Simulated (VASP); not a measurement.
# Ru (P6_3/mmc) in VASP: a series of runs

The runs below take Ru through single point, with PBEsol.

All numbers are computed with VASP 6.6.1; they aren't measurements. Logs are shortened: lines on timing, memory, paths and dates and some standing lists are left out, and cuts for length are marked.

### Step 1. The cell of the first run

The structure is hexagonal, space group P6_3/mmc (No. 194). The conventional cell has a = 2.706 Å, b = 2.706 Å, c = 4.496 Å, α = 90.00°, β = 90.00°, γ = 120.00°. Within 3.6 Å of Ru (site symmetry -6m2) lie 12 Ru at 2.71 to 2.74 Å.

### Step 2. Single point, PBEsol (strain +0.0500 x Voigt [0, 0, 1, 0, 0, 0])

Input file INCAR:

```
PREC     = Accurate       # precision mode
ENCUT    = 520            # plane-wave cutoff, eV
EDIFF    = 1E-7           # SCF threshold, eV
ISMEAR   = 0              # smearing method
SIGMA    = 0.15           # smearing width, eV
LREAL    = F              # projectors in reciprocal space
LASPH    = T              # aspherical terms in the spheres
NELM     = 60             # most SCF steps
ALGO     = Fast           # electronic algorithm
ISIF     = 2              # what is computed and relaxed
LWAVE    = F              # write WAVECAR
LCHARG   = T              # write CHGCAR
GGA      = PS             # functional
LELF     = T              # ELF
LVHAR    = T            
NBANDS   = 21             # bands
```

Input file KPOINTS:

```
regular mesh
0
Gamma
  24 24 12
```

Input file POSCAR:

```
Ru
1.0
    2.7057993342      0.0000000000      0.0000000000
   -1.3528996671      2.3432909610      0.0000000000
    0.0000000000      0.0000000000      4.4959950000
Ru
2
Direct
    0.3333333333      0.6666666667      0.2500000000
    0.6666666667      0.3333333333      0.7500000000
```

Potentials or basis: VASP PAW PBE potentials, release 64 (Ru_pv).

On the command line:

```
$ cat potpaw_PBE.64/Ru_pv/POTCAR > POTCAR
$ mpirun -np 1 vasp_std > vasp.out
```

OUTCAR:

```text
PREC = Accurate
   ENCUT = 520
   EDIFF = 1E-7
   ISMEAR = 0
   LREAL = F
   LASPH = T
   NELM = 60
   ISIF = 2
   GGA = PS

 ion  position               nearest neighbor table
   1  0.333  0.667  0.250-   2 2.74   2 2.74   2 2.74   2 2.74   2 2.74   2 2.74
   2  0.667  0.333  0.750-   1 2.74   1 2.74   1 2.74   1 2.74   1 2.74   1 2.74

  LATTYP: Found a hexagonal cell.
 ALAT       =     2.7057993342
 C/A-ratio  =     1.6616143493

  Lattice vectors:

 A1 = (   2.7057993342,   0.0000000000,   0.0000000000)
 A2 = (  -1.3528996671,   2.3432909610,   0.0000000000)
 A3 = (   0.0000000000,   0.0000000000,   4.4959950000)

Analysis of symmetry for initial positions (statically):
=====================================================================
 Subroutine PRICEL returns:
 Original cell was already a primitive cell.

 Routine SETGRP: Setting up the symmetry group for a
 hexagonal supercell.

 Subroutine GETGRP returns: Found 24 space group operations
 (whereof 12 operations were pure point group operations)
 out of a pool of 24 trial point group operations.

The static configuration has the point symmetry D_3d.
 The point group associated with its full space group is D_6h.

Analysis of symmetry for dynamics (positions and initial velocities):
=====================================================================
 Subroutine PRICEL returns:
 Original cell was already a primitive cell.

 Routine SETGRP: Setting up the symmetry group for a
 hexagonal supercell.

 Subroutine GETGRP returns: Found 24 space group operations
 (whereof 12 operations were pure point group operations)
 out of a pool of 24 trial point group operations.

The dynamic configuration has the point symmetry D_3d.
 The point group associated with its full space group is D_6h.

 Subroutine INISYM returns: Found 24 space group operations
 (whereof 12 operations are pure point group operations),
 and found     1 'primitive' translations

----------------------------------------------------------------------------------------

                                     Primitive cell

  volume of cell :      28.5067

  direct lattice vectors                    reciprocal lattice vectors
     2.705799334  0.000000000  0.000000000     0.369576556  0.213375124  0.000000000
    -1.352899667  2.343290961  0.000000000     0.000000000  0.426750249  0.000000000
     0.000000000  0.000000000  4.495995000     0.000000000  0.000000000  0.222420176

  length of vectors
     2.705799334  2.705799334  4.495995000     0.426750249  0.426750249  0.222420176

  position of ions in fractional coordinates (direct lattice)
     0.333333333  0.666666667  0.250000000
     0.666666667  0.333333333  0.750000000

  ion indices of the primitive-cell ions
   primitive index   ion index
                 1           1
                 2           2

----------------------------------------------------------------------------------------

 KPOINTS: regular mesh

Automatic generation of k-mesh.
 Grid dimensions read from file:
 generate k-points for:   24   24   12

 Generating k-lattice:

  Cartesian coordinates                     Fractional coordinates (reciprocal lattice)
     0.015399023  0.008890630  0.000000000     0.041666667 -0.000000000  0.000000000
     0.000000000  0.017781260  0.000000000     0.000000000  0.041666667  0.000000000
     0.000000000  0.000000000  0.018535015     0.000000000  0.000000000  0.083333333

  Length of vectors
     0.017781260  0.017781260  0.018535015

  Shift w.r.t. Gamma in fractional coordinates (k-lattice)
     0.000000000  0.000000000  0.000000000

 Subroutine IBZKPT returns following result:
 ===========================================

 Found    427 irreducible k-points:

 Following reciprocal coordinates:
            Coordinates               Weight
  0.000000  0.000000  0.000000      1.000000
  0.041667 -0.000000  0.000000      6.000000
  0.083333  0.000000  0.000000      6.000000
  0.125000 -0.000000  0.000000      6.000000
  0.166667 -0.000000  0.000000      6.000000
  0.208333  0.000000  0.000000      6.000000
[... 16 lines left out ...]
  0.416667  0.041667  0.000000     12.000000
  0.458333  0.041667  0.000000     12.000000
 [... further k-points ...]
   k-points           NKPTS =    427   k-points in BZ     NKDIM =    427   number of bands    NBANDS=     21
   number of dos      NEDOS =    301   number of ions     NIONS =      2
   total plane-waves  NPLWV =  14400
   dimension x,y,z NGX =    20 NGY =   20 NGZ =   36
   dimension x,y,z NGXF=    40 NGYF=   40 NGZF=   72
   ions per type =               2
   NGX,Y,Z   is equivalent  to a cutoff of  12.29, 12.29, 13.31 a.u.
   NGXF,Y,Z  is equivalent  to a cutoff of  24.58, 24.58, 26.62 a.u.
 SYSTEM =  unknown system
   PREC   = accura    normal or accurate (medium, high low for compatibility)
   ISTART =      0    job   : 0-new  1-cont  2-samecut
   ICHARG =      2    charge: 1-file 2-atom 10-const
   ISPIN  =      1    spin polarized calculation?
   LNONCOLLINEAR =      F non collinear calculations
   LSORBIT =      F    spin-orbit coupling
   LASPH  =      T    aspherical Exc in radial PAW
   ENCUT  =  520.0 eV  38.22 Ry    6.18 a.u.   5.03  5.03  8.36*2*pi/ulx,y,z
   NELM   =     60;   NELMIN=  2; NELMDL= -5     # of ELM steps
   EDIFF  = 0.1E-06   stopping-criterion for ELM
   LREAL  =      F    real-space projection
   EDIFFG = 0.1E-05   stopping-criterion for IOM
   NSW    =      0    number of steps for IOM
   IBRION =     -1    ionic relax: 0-MD 1-quasi-New 2-CG
   NFREE  =      0    steps in history (QN), initial steepest desc. (CG)
   ISIF   =      2    stress and relaxation
   ISYM   =      2    0-nonsym 1-usesym 2-fastsym
   POTIM  = 0.5000    time-step for ionic-motion
   TEBEG  =    0.0;   TEEND  =   0.0 temperature during run
   PSTRESS=    0.0 pullay stress
   NELECT =      28.0000    total number of electrons
   NUPDOWN=      -1.0000    fix difference up-down
   EMIN   =  10.00;   EMAX   =-10.00  energy-range for DOS
   EFERMI =   0.00;   METHOD = LEGACY
   ISMEAR =     0;   SIGMA  =   0.15  broadening in eV -4-tet -1-fermi 0-gaus
   EFERMI_NEDOS =   21; number of points for ismear=-14 and -15
   IALGO  =     68    algorithm
   IMIX   =      4    mixing-type and parameters
     AMIX     =   0.40;   BMIX     =  1.00
     AMIX_MAG =   1.60;   BMIX_MAG =  1.00
  volume/ion in A,a.u.               =      14.25        96.19
  Fermi-wavevector in a.u.,A,eV,Ry     =   1.627340  3.075227 36.031431  2.648235
  Thomas-Fermi vector in A             =   2.720151
   LORBIT       =      0    0 simple, 1 ext, 2 COOP (PROOUT), +10 PAW based schemes
   GGA     = PS    functional components
   LHFCALC =     F    Hartree Fock is set to
   AEXX    =    0.0000 exact exchange contribution
   IVDW    =     0    specifies the selected vdW correction
   LEPSILON=     F    determine dielectric tensor
   LRPA    =     F    only Hartree local field effects (RPA)
 non-spin polarized calculation
 RMM-DIIS sequential band-by-band and
 Gauss-broadening in eV      SIGMA  =   0.15
  energy-cutoff  :      520.00
  volume of cell :       28.51
 maximum number of plane-waves:       786
 NGX is ok and might be reduce to    20

 number of electron      28.0000005 magnetization

 Free energy of the ion-electron system (eV)
  ---------------------------------------------------
  ext. energy  EPLUGINS =         0.00000000
  ---------------------------------------------------
  free energy    TOTEN  =       -20.15857751 eV

  energy without entropy =      -20.13826658  energy(sigma->0) =      -20.14842204

 E-fermi :  11.8370     XC(G=0): -13.9820

 val. band max:       11.8349329798   @ k =   0.2500   0.0417   0.2500
 cond. band min:      11.8374484476   @ k =   0.2917   0.2083   0.2500
 fundamental gap:      0.0025154678
 Fermi energy:        11.8370237721

 k-point     1 :       0.0000    0.0000    0.0000
  band No.  band energies     occupation
      1     -31.5290      2.00000
      2     -30.7357      2.00000
      3     -30.7357      2.00000
      4     -30.6559      2.00000
      5     -30.6234      2.00000
      6     -30.6234      2.00000
[... 13 lines left out ...]
     20      22.1778      0.00000
     21      22.1850      0.00000

 k-point     2 :       0.0417   -0.0000    0.0000
  band No.  band energies     occupation
      1     -31.5240      2.00000
      2     -30.7485      2.00000
      3     -30.7396      2.00000
      4     -30.6575      2.00000
      5     -30.6366      2.00000
      6     -30.6255      2.00000
[... 13 lines left out ...]
     20      22.1778      0.00000
     21      22.1849      0.00000

 k-point     3 :       0.0833    0.0000    0.0000
  band No.  band energies     occupation
      1     -31.5091      2.00000
      2     -30.7859      2.00000
      3     -30.7511      2.00000
      4     -30.6750      2.00000
      5     -30.6625      2.00000
      6     -30.6317      2.00000
[... 13 lines left out ...]
     20      22.1778      0.00000
     21      22.1846      0.00000

 k-point     4 :       0.1250   -0.0000    0.0000
  band No.  band energies     occupation
      1     -31.4849      2.00000
      2     -30.8454      2.00000
      3     -30.7690      2.00000
      4     -30.7356      2.00000
      5     -30.6709      2.00000
      6     -30.6419      2.00000
[... 13 lines left out ...]
     20      22.1777      0.00000
     21      22.1842      0.00000

 k-point     5 :       0.1667   -0.0000    0.0000
  band No.  band energies     occupation
      1     -31.4524      2.00000
      2     -30.9229      2.00000
      3     -30.8135      2.00000
      4     -30.7920      2.00000
      5     -30.6828      2.00000
      6     -30.6554      2.00000
[... 13 lines left out ...]
     20      22.1777      0.00000
     21      22.1837      0.00000
[... 382 lines left out ...]
     20      22.1700      0.00000
     21      22.6223      0.00000

 k-point    22 :       0.3750    0.0417    0.0000
  band No.  band energies     occupation
      1     -31.4004      2.00000
      2     -31.2741      2.00000
      3     -31.1941      2.00000
      4     -30.9349      2.00000
      5     -30.8108      2.00000
      6     -30.7526      2.00000
[... 13 lines left out ...]
     20      22.0134      0.00000
     21      25.6543      0.00000

 k-point    23 :       0.4167    0.0417    0.0000
  band No.  band energies     occupation
      1     -31.4478      2.00000
      2     -31.3175      2.00000
      3     -31.1561      2.00000
      4     -30.9489      2.00000
      5     -30.8358      2.00000
      6     -30.7622      2.00000
[... 13 lines left out ...]
     20      22.3965      0.00000
     21      25.1287      0.00000

 k-point    24 :       0.4583    0.0417    0.0000
  band No.  band energies     occupation
      1     -31.4723      2.00000
      2     -31.3398      2.00000
      3     -31.1336      2.00000
      4     -30.9562      2.00000
      5     -30.8514      2.00000
      6     -30.7671      2.00000
[... 13 lines left out ...]
     20      22.7794      0.00000
     21      24.8187      0.00000

 [... further k-points ...]

------------------------ aborting loop because EDIFF is reached ----------------------------------------

  FORCE on cell =-STRESS in cart. coord.  units (eV):
  Direction    XX          YY          ZZ          XY          YZ          ZX
  --------------------------------------------------------------------------------------
  -------------------------------------------------------------------------------------
  Total       -2.2579091     -2.2579091     -6.0109669      0.0000000     -0.0000000      0.0000000
  in kB     -126.9022774   -126.9022774   -337.8370656      0.0000000     -0.0000000      0.0000000
  external PRESSURE =    -197.2138735 kB  Pullay stress =       0.0000000 kB

 VOLUME and BASIS-vectors are now :
 -----------------------------------------------------------------------------
  energy-cutoff  :      520.00
  volume of cell :       28.51
      direct lattice vectors                 reciprocal lattice vectors
     2.705799334  0.000000000  0.000000000     0.369576556  0.213375124  0.000000000
    -1.352899667  2.343290961  0.000000000     0.000000000  0.426750249  0.000000000
     0.000000000  0.000000000  4.495995000     0.000000000  0.000000000  0.222420176

 POSITION                                       TOTAL-FORCE (eV/Angst)
 -----------------------------------------------------------------------------------
     -0.00000      1.56219      1.12400        -0.000000      0.000000      0.000000
      1.35290      0.78110      3.37200         0.000000     -0.000000      0.000000
 -----------------------------------------------------------------------------------
    total drift:                               -0.000000      0.000000     -0.000000

  FREE ENERGIE OF THE ION-ELECTRON SYSTEM (eV)
  ---------------------------------------------------
  free  energy   TOTEN  =       -20.1585775094 eV

  energy  without entropy=      -20.1382665760  energy(sigma->0) =      -20.14842204
```

Wall time 1.7 min (1 thread of Intel Xeon 6975P-C (Granite Rapids), shared host); peak memory 0.3 GiB.

Results:

```yaml
Free_energy: -20.1586 eV
Pressure: -19.7 GPa
Band_gap_on_the_k_mesh: zero (bands 14 and 15 overlap by 2.87 eV)
```

Stress tensor (GPa, compression positive):
```
-12.69   0.00   0.00
  0.00 -12.69   0.00
  0.00   0.00 -33.78
```

Caveat: the cell differs from its parent crystal (strain +0.0500 x Voigt [0, 0, 1, 0, 0, 0]); the stress differs along the axes, from -34 to -13 GPa; the PAW data sets were made with another functional, which shifts forces and pressure a little.

### Step 3. Single point, PBEsol (strain +0.0750 x Voigt [0, 0, 1, 0, 0, 0])

Input file INCAR:

```
PREC = Accurate
ENCUT = 520
EDIFF = 1E-6
ISMEAR = 0
SIGMA = 0.15
LREAL = F
LASPH = T
NELM = 100
ALGO = Fast
ISIF = 2
LWAVE = F
LCHARG = F
GGA = PS
NBANDS = 21
```

KPOINTS is that of step 2.

Edit POSCAR of step 2 so:

```diff
@@ -4,3 +4,3 @@
    -1.3528996671      2.3432909610      0.0000000000
-    0.0000000000      0.0000000000      4.4959950000
+    0.0000000000      0.0000000000      4.6030425000
 Ru
```

Potentials or basis: VASP PAW PBE potentials, release 64 (Ru_pv).

On the command line:

```
$ cat potpaw_PBE.64/Ru_pv/POTCAR > POTCAR
$ mpirun -np 1 vasp_std > vasp.out
```

Run time: 79 s. Hardware: 1 thread of Intel Xeon 6975P-C (Granite Rapids), shared host; peak memory 0.3 GiB.

The run converged. Its results:

```
Free energy            : -19.9956 eV
Pressure               : -24.5 GPa
Band gap on the k mesh : zero (bands 14 and 15 overlap by 2.64 eV)
```

Stress tensor (GPa, compression positive):
```
-15.18   0.00   0.00
  0.00 -15.18   0.00
  0.00   0.00 -43.16
```

Levels at points of the mesh, in eV from the Fermi level:
```tsv
k point	band 11	band 12	band 13	band 14	band 15	band 16	band 17	band 18
(0.00, 0.00, 0.00)	-2.29	-1.82	-1.82	-0.75	-0.75	0.44	1.08	1.08
(0.50, 0.00, 0.00)	-2.24	-1.70	-1.45	1.43	1.67	1.92	3.82	5.77
(0.00, 0.00, 0.50)	-2.31	-2.31	-2.31	-2.31	0.49	0.49	0.49	0.49
(0.50, 0.00, 0.50)	-0.71	-0.71	0.41	0.41	1.81	1.81	3.14	3.14
```

Caveat: the cell differs from its parent crystal (strain +0.0750 x Voigt [0, 0, 1, 0, 0, 0]); the stress differs along the axes, from -43 to -15 GPa; the PAW data sets were made with another functional, which shifts forces and pressure a little.
